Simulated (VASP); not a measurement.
A run of VASP 6.6.1 is set up as follows.

Contents of INCAR:

```
SYSTEM = CdBr3
PREC = Accurate
ENCUT = 600
EDIFF = 1E-7
ISMEAR = 0
SIGMA = 0.1
LREAL = .FALSE.
LASPH = .TRUE.
NELM = 60
ALGO = Normal
ISIF = 3
LWAVE = .FALSE.
LCHARG = .FALSE.
GGA = PE
IBRION = 2
NSW = 90
EDIFFG = -0.04
```

Contents of KPOINTS:

```
Automatic mesh
0
G
  3 3 4
  0 0 0
```

The input POSCAR:

```
CdBr3
1.0
    5.7894325500      0.0000000000      0.0000000000
   -2.8947162700      5.0137956600      0.0000000000
    0.0000000000      0.0000000000      5.4031429400
Cd Br
1 3
Direct
    0.0000000000      0.0000000000      0.0000000000
    0.1634687700      0.8365312300      0.5000000000
    0.1634687700      0.3269375300      0.5000000000
    0.6730624700      0.8365312300      0.5000000000
```

Potentials or basis: VASP PAW PBE potentials, release 64 (Cd, Br).

The run is started by

```bash
$ cat potpaw_PBE.64/Cd/POTCAR potpaw_PBE.64/Br/POTCAR > POTCAR
$ mpirun -np 1 vasp_std > vasp.out
```

(1) Predict the space group after relaxing (to 0.1 Å).

(2) Estimate the relaxed cell.

(3) Predict the relaxed volume.

## Answers

(1) P-6m2 (No. 187).

(2) a = 6.909 Å, b = 6.909 Å, c = 3.879 Å, α = 90.00°, β = 90.00°, γ = 120.00°.

(3) 40.09 Å³/atom.

Caveat: the k points lie up to 0.40 Å⁻¹ apart in the final cell, too coarse for converged energies and pressures of a metal; a cell axis changed by over 15 % at a fixed basis, so the end point is rough; this functional lacks dispersion, which binds layers or chains, so the pressure and a relaxed spacing across them are unreliable; an odd number of electrons without spin polarisation forces a metal; a magnetic or distorted state may lie lower.

Timing: the PBE cell relaxation behind this (4 atoms in its input) took 5.1 min on one MPI rank of AMD EPYC 9R45 (Zen 5). The host was shared with other jobs.
